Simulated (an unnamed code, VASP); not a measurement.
**One calculation of Sn, two programs**

```
Sn
1.0
    -1.81887    1.81887    2.04622
     1.81887   -1.81887    2.04622
     1.81887    1.81887   -2.04622
Sn
1
Cartesian
  0.0000 0.0000 0.0000
```

Change from the starting cell: strain -0.040 along x and y, +0.080 along z, atoms carried along.

Alike in both runs: task single point; functional r2SCAN; k mesh 18 × 18 × 18; occupations gaussian, width 0.15 eV; no spin polarisation.

|  | VASP | unnamed code |
| --- | --- | --- |
| version | VASP 6.6.1 | unnamed code |
| potentials or method | VASP PAW PBE potentials, release 64 (Sn_d) | scalar-relativistic, plane waves, PAW |
| plane-wave cutoff (eV) | 520 | 500 |
| valence electrons in the cell | 14 | 14 |

```tsv
	VASP	unnamed code	unnamed code less VASP
gap on the k mesh at the Fermi level (eV)	none	none	-
pressure (GPa)	-0.1	-0.1	0.00
traceless stress, the component that is largest in VASP (GPa)	-0.18	-0.17	+0.007
```

VASP's potentials were made for PBE, not for r2SCAN. A gap of «none» marks a metal or a gap that the smearing closes. The functional is the same, so the differences come from potentials, cutoffs and numerics.

How long it took:

|  | VASP | unnamed code |
| --- | --- | --- |
| wall time | not given | 32 s |
| run on | 1 core | 1 thread |
| processor | Intel Xeon Platinum 8488C (Sapphire Rapids) | Intel Xeon at 2.5 GHz (Skylake/Cascade Lake) |
| launch command | `mpirun -np 1 vasp_std > vasp.out` | `dft run input.yaml --threads 1 --pin off --max-ram 2560MiB --backend cpu --events-out ev --progress --plain --runs-dir out` |

Each time is that of a single run on a host shared with other jobs, which can slow it. A time includes anything else that the run computed. The unnamed code was a development build. These times show the scale of the cost.
